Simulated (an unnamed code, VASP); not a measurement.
Two plane-wave programs on KCa2

File INCAR:

```
SYSTEM = KCa2
PREC     = Accurate       ! precision mode
ENCUT    = 600            ! plane-wave cutoff, eV
EDIFF    = 1E-6           ! SCF threshold, eV
ISMEAR   = 0              ! smearing method
SIGMA    = 0.1            ! smearing width, eV
LREAL    = .False.        ! projectors in reciprocal space
LASPH    = .True.         ! aspherical terms in the spheres
NELM     = 80             ! most SCF steps
ALGO     = Normal         ! electronic algorithm
ISIF     = 3              ! what is computed and relaxed
LWAVE    = .False.        ! write WAVECAR
LCHARG   = .False.        ! write CHGCAR
GGA      = PE             ! functional
IBRION   = 2              ! ionic algorithm
NSW      = 90             ! ionic steps
EDIFFG   = -0.04          ! ionic threshold
```

Contents of KPOINTS:

```
regular mesh
0
Gamma
  6 6 4
  0 0 0
```

File POSCAR:

```
KCa2
1.0
    4.5360058734      0.0000000000      0.0000000000
   -2.2680029367      3.9282963181      0.0000000000
    0.0000000000      0.0000000000      4.8976807603
K Ca
1 2
Direct
    0.0000000000      0.0000000000      0.0000000000
    0.3333333333      0.6666666667      0.5000000000
    0.6666666667      0.3333333333      0.5000000000
```

Input for the unnamed code:

```yaml
crystal:
  lattice:
    - [4.5360058734, 0.0, 0.0]
    - [-2.2680029367, 3.9282963181, 0.0]
    - [0.0, 0.0, 4.8976807603]
  atoms:
    - { symbol: K, position: [0.0, 0.0, 0.0] }
    - { symbol: Ca, position: [0.3333333333, 0.6666666667, 0.5] }
    - { symbol: Ca, position: [0.6666666667, 0.3333333333, 0.5] }
basis:
  ecutwfc: 420
kpoints:
  mp_grid: { grid: [6, 6, 4] }
hamiltonian:
  xc: pbe
scf:
  occupations: { method: gaussian, width: 0.1 }
  lower_state_search: "off"
output:
  forces: true
  stress: true
  eigenvalues: true
relax:
  adjacent_minimum: "off"
  f_tol: 0.04
  max_steps: 70
  cell: { stress_tol: 0.4 }
```

Alike in both runs: task relaxation of cell and atoms; functional PBE; k mesh 6 × 6 × 4; occupations gaussian, width 0.1 eV; no spin polarisation.

```csv
,VASP,unnamed code
version,VASP 6.6.1,unnamed code
potentials or method,"VASP PAW PBE potentials, release 64 (K_sv, Ca_sv)","scalar-relativistic, plane waves, PAW"
plane-wave cutoff (eV),600,420
valence electrons in the cell,29,29
```

```tsv
	VASP	unnamed code	unnamed code less VASP
gap on the k mesh at the Fermi level, each at its own relaxed structure (eV)	none	none	-
relaxed volume (Å³/atom)	50.18	50.36	+0.176
relaxed length of the cell vector where the two differ most in proportion (Å)	6.630	6.653	+0.0232
```

A gap of «none» marks a metal or a gap that the smearing closes.

Noted on VASP's run: the volume moved by over 15 %.

Time and hardware:

|  | unnamed code | VASP |
| --- | --- | --- |
| wall time | 34 s | not given |
| run on | 1 thread | 1 core |
| processor | Arm Neoverse V2 | virtual AMD Turin |
| launch command | `dft run input.yaml --threads 1 --pin off --max-ram 2560MiB --backend cpu --events-out ev --progress --plain --runs-dir out` | `mpirun -np 1 vasp_std > vasp.out` |

Each time is that of a single run on a host shared with other jobs, which can slow it. The unnamed code's time covers its whole relaxation, of 16 steps. The unnamed code was a development build. These times show the scale of the cost.
